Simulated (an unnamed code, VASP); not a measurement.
**GaN in VASP and in the unnamed code**

```xyz
12
Lattice="4.5070 0.0000 0.0000 0.0000 2.2535 -2.2535 0.0000 6.9373 6.9373" Properties=species:S:1:pos:R:3 pbc="T T T"
Ga    0.0000    6.1970    6.1970
Ga    2.2535    1.6900   -0.5635
Ga    0.0000    1.6900    1.6900
Ga    2.2535    3.9435    1.6900
Ga    0.0000    3.9435    3.9435
Ga    2.2535    6.1970    3.9435
N     3.3803    2.8168    2.8168
N     1.1268    5.0703    2.8168
N     3.3803    5.0703    5.0703
N     1.1268    7.3238    5.0703
N     3.3803    0.5633    0.5633
N     1.1268    2.8168    0.5633
```

Alike in both runs: task single point; functional PBE; k mesh 6 × 8 × 3; occupations gaussian, width 0.05 eV; no spin polarisation.

|  | VASP | unnamed code |
| --- | --- | --- |
| version | VASP 6.6.1 | unnamed code |
| potentials or method | VASP PAW PBE potentials, release 64 (Ga_d, N) | scalar-relativistic, plane waves, PAW |
| plane-wave cutoff (eV) | 600 | 420 |
| valence electrons in the cell | 108 | 108 |

```csv
,VASP,unnamed code,unnamed code less VASP
gap on the k mesh at the Fermi level (eV),1.51,1.51,-0.006
least direct gap on the mesh (eV),1.51,1.51,-0.006
pressure (GPa),1.3,1.5,+0.15
"traceless stress, the component that is largest in VASP (GPa)",-3.46,-3.45,+0.003
rms of the force components (eV/Å),0.404,0.405,+0.0015
```

Atom by atom the forces differ by 0.002 eV/Å (rms over components).

Time and hardware:

|  | VASP | unnamed code |
| --- | --- | --- |
| wall time | not given | 12 s |
| run on | 1 core | 2 threads |
| processor | Intel Xeon 8259CL | Intel Xeon Platinum 8124M (Skylake/Cascade Lake) |
| launch command | `mpirun -np 1 vasp_std > vasp.out` | `dft run input.yaml --threads 2 --pin off --max-ram 5120MiB --backend cpu --events-out ev --progress --plain --runs-dir out` |

Each time is that of a single run on a host shared with other jobs, which can slow it. A time includes anything else that the run computed. The unnamed code was a development build.
